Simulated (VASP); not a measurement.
Input of a VASP 6.6.1 run:

File INCAR:

```
ALGO = Normal
DIPOL = 0.5 0.5 0.316
EDIFF = 1E-6
ENCUT = 520
GGA = PE
IDIPOL = 3
ISIF = 2
ISMEAR = 0
IVDW = 12
LASPH = True
LCHARG = False
LDIPOL = True
LREAL = False
LWAVE = False
NBANDS = 53
NELM = 80
PREC = Accurate
SIGMA = 0.1
```

The input KPOINTS:

```
k-points
0
Gamma
  6 6 1
```

POSCAR

```
SiW6
1.0
    4.4682526324      0.0000000000      0.0000000000
   -2.2341263162      3.8696202902      0.0000000000
    0.0000000000      0.0000000000     21.7259061349
W Si
6 1
Direct
    0.6666666667      0.3333333333      0.1841119986
    0.3333333333      0.6666666667      0.2260931360
    0.0000000000      0.0000000000      0.2680742733
    0.6666666667      0.3333333333      0.3070897866
    0.3333333333      0.6666666667      0.3466976876
    0.0000000000      0.0000000000      0.3832248047
    0.2222222222      0.1111111111      0.4982948038
```

Potentials or basis: VASP PAW PBE potentials, release 64 (W_sv, Si).

Launch:

```sh
$ cat potpaw_PBE.64/W_sv/POTCAR potpaw_PBE.64/Si/POTCAR > POTCAR
$ mpirun -np 1 vasp_std > vasp.out
```

Q: Estimate the band gap on the k mesh.

A: Zero (bands 44 and 45 overlap by 0.23 eV).

Q: Estimate the dispersion energy per atom.

A: -0.408 eV.

Q: Estimate the largest force.

A: 2.436 eV/Å.

Forces on the atoms (eV/Å):
```
W    0.032  0.018  2.056
W   -0.101 -0.058 -0.590
W    0.247  0.142 -2.420
W   -0.048 -0.028 -0.178
W   -0.220 -0.127  0.880
W    0.001  0.000  1.787
Si   0.090  0.052 -1.536
```

Caveat: spin-orbit coupling is left out, which moves the levels of the heavy elements.

Cost: the PBE+D3(BJ) single point behind this (7 atoms in its input) took 33 min (wall time) on one MPI rank of Intel Xeon 8259CL. The host was shared, so the time is rough.
